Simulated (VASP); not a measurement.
**InBiSe4: single point with PBE**

The system is InBiSe4.

```
In Bi Se
1.0
     0.00000    4.20385    4.20385
     4.20385    0.00000    4.20385
     4.20385    4.20385    0.00000
In Bi Se
1 1 4
Direct
  0.00000 0.00000 0.00000
  0.75000 0.75000 0.75000
  0.38171 0.38171 0.85488
  0.85488 0.38171 0.38171
  0.38171 0.38171 0.38171
  0.38171 0.85488 0.38171
```

The cell was generated, and may not be a known phase.

| Property | Result |
| --- | --- |
| Program | VASP 6.6.1 |
| Task | single point |
| Functional | PBE |
| Potentials or basis | VASP PAW PBE potentials, release 64 (In_d, Bi_d, Se) |
| Cutoff | 500 eV |
| k mesh | 3 × 3 × 3 |
| Occupations | gaussian, width 0.15 eV |
| Spin | no spin polarisation |

```json
{
  "Pressure": "0.0 GPa",
  "Largest force": "0.082 eV/Å",
  "Band gap on the k mesh": "zero (bands 26 and 27 overlap by 1.05 eV)"
}
```

Forces in eV/Å, atoms in the order of the input:
```
In   0.000  0.000  0.000
Bi   0.000  0.000  0.000
Se   0.047  0.047 -0.047
Se  -0.047  0.047  0.047
Se  -0.047 -0.047 -0.047
Se   0.047 -0.047  0.047
```

Levels at points of the mesh, in eV from the Fermi level:
| k point | band 22 | band 23 | band 24 | band 25 | band 26 | band 27 | band 28 | band 29 |
| --- | --- | --- | --- | --- | --- | --- | --- | --- |
| (0.00, 0.00, 0.00) | -3.49 | -1.20 | -1.20 | -1.20 | 0.98 | 0.98 | 0.98 | 1.77 |

It took 49 s on 1 thread of Intel Xeon 8481C (shared host), peak memory 0.31 GiB.

Caveat: the k points lie up to 0.43 Å⁻¹ apart, too coarse for converged energies and pressures of a metal; spin-orbit coupling is left out, which moves the levels of the heavy elements.
